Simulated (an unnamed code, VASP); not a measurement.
**GeCCl2 in VASP and in the unnamed code**

INCAR

```
SYSTEM = GeCCl2
  PREC = Accurate
  ENCUT = 520
  EDIFF = 1E-7
  ISMEAR = 0
  SIGMA = 0.02
  LREAL = .FALSE.
  LASPH = .TRUE.
  NELM = 120
  ALGO = Normal
  ISIF = 2
  LWAVE = .FALSE.
  LCHARG = .FALSE.
  LDIPOL = .TRUE.
  IDIPOL = 3
  DIPOL = 0.5 0.5 0.480
  GGA = PE
  IVDW = 12
  IBRION = 2
  NSW = 60
  EDIFFG = -0.01
  GGA_COMPAT = .FALSE.
  NELMIN = 4
  NELMDL = -8
```

File KPOINTS:

```
Automatic mesh
0
G
  9 9 1
  0 0 0
```

The input POSCAR:

```
GeCCl2
1.0
    3.4463679733      0.0000000000      0.0000000000
   -1.7231839866      2.9846422157      0.0000000000
    0.0000000000      0.0000000000     33.1066666624
C Ge Cl
1 1 2
Direct
    0.3333333333      0.6666666667      0.4916455050
    0.6666666667      0.3333333333      0.4733024775
    0.3333333333      0.6666666667      0.5462870752
    0.6666666667      0.3333333333      0.4086199567
```

Input for the unnamed code:

```yaml
crystal:
  lattice:
    - [3.4463679733, 0.0, 0.0]
    - [-1.7231839866, 2.9846422157, 0.0]
    - [0.0, 0.0, 33.1066666624]
  atoms:
    - { symbol: C, position: [0.3333333333, 0.6666666667, 0.491645505] }
    - { symbol: Ge, position: [0.6666666667, 0.3333333333, 0.4733024775] }
    - { symbol: Cl, position: [0.3333333333, 0.6666666667, 0.5462870752] }
    - { symbol: Cl, position: [0.6666666667, 0.3333333333, 0.4086199567] }
  periodic: [true, true, false]
basis:
  ecutwfc: 420
kpoints:
  mp_grid: { grid: [9, 9, 1] }
  band_path:
    path:
      - [0, 0, 0]
      - [0.5, 0, 0]
      - [0.333333333333, 0.333333333333, 0]
      - [0, 0, 0]
    npoints: 8
hamiltonian:
  xc: pbe
  dispersion: d3bj
scf:
  occupations: { method: gaussian, width: 0.02 }
output:
  forces: true
  stress: true
  eigenvalues: true
relax:
  adjacent_minimum: "off"
  f_tol: 0.01
  max_steps: 40
```

Change from the starting cell: biaxial strain +0.020, atoms relaxed.

Alike in both runs: task relaxation of the atoms; functional PBE; dispersion D3(BJ); k mesh 9 × 9 × 1; occupations gaussian, width 0.02 eV; no spin polarisation.

|  | VASP | unnamed code |
| --- | --- | --- |
| version | VASP 6.6.1 | unnamed code |
| potentials or method | VASP PAW PBE potentials, release 64 (C, Ge_d, Cl), cutoff 520 eV | scalar-relativistic, plane waves, PAW |
| valence electrons in the cell | 32 | 32 |

```tsv
	VASP	unnamed code	unnamed code less VASP
gap on the k mesh at the Fermi level, each at its own relaxed structure (eV)	1.36	1.34	-0.014
```

The unnamed code's warnings: stress scf threshold loose.
